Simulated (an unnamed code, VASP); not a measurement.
**Two plane-wave programs on Al2As3**

```
CELL_PARAMETERS angstrom
1.88724 1.08960 7.85176
-1.88724 1.08960 7.85176
0.00000 -2.17920 7.85176
ATOMIC_POSITIONS crystal
Al 0.39642 0.39642 0.39642
Al 0.60358 0.60358 0.60358
As 0.00000 0.00000 0.00000
As 0.20056 0.20056 0.20056
As 0.79944 0.79944 0.79944
```

Alike in both runs: functional PBE; k mesh 12 × 12 × 12; occupations gaussian, width 0.1 eV; no spin polarisation.

The unnamed code relaxed the structure, and its values are those at the end. VASP's run is a single point on that final structure, the one shown.

```csv
,VASP,unnamed code
version,VASP 6.6.1,unnamed code
potentials or method,"VASP PAW PBE potentials, release 64 (Al, As)","scalar-relativistic, plane waves, PAW"
plane-wave cutoff (eV),520,420
valence electrons in the cell,21,51
```

The unnamed code gave:

* gap on the k mesh at the Fermi level (eV): none
* pressure (GPa): 0.0

Q: Which values does VASP return?

A: gap on the k mesh at the Fermi level (eV): none; pressure (GPa): 0.1.

A gap of «none» marks a metal or a gap that the smearing closes. VASP's potentials hold 21 valence electrons a cell and the unnamed code's 51, so a difference there can come from the potentials and not from the codes.

Time and hardware:

- unnamed code: 107 s of wall time on 1 thread of an Intel Xeon 6975P-C (Granite Rapids), started by `dft run input.yaml --threads 1 --pin off --max-ram 2560MiB --backend cpu --events-out ev --progress --plain --runs-dir out`.

Each run was timed once on a host shared with other jobs, which can slow it. The unnamed code's time covers its whole relaxation, of 5 steps. The unnamed code was a development build.
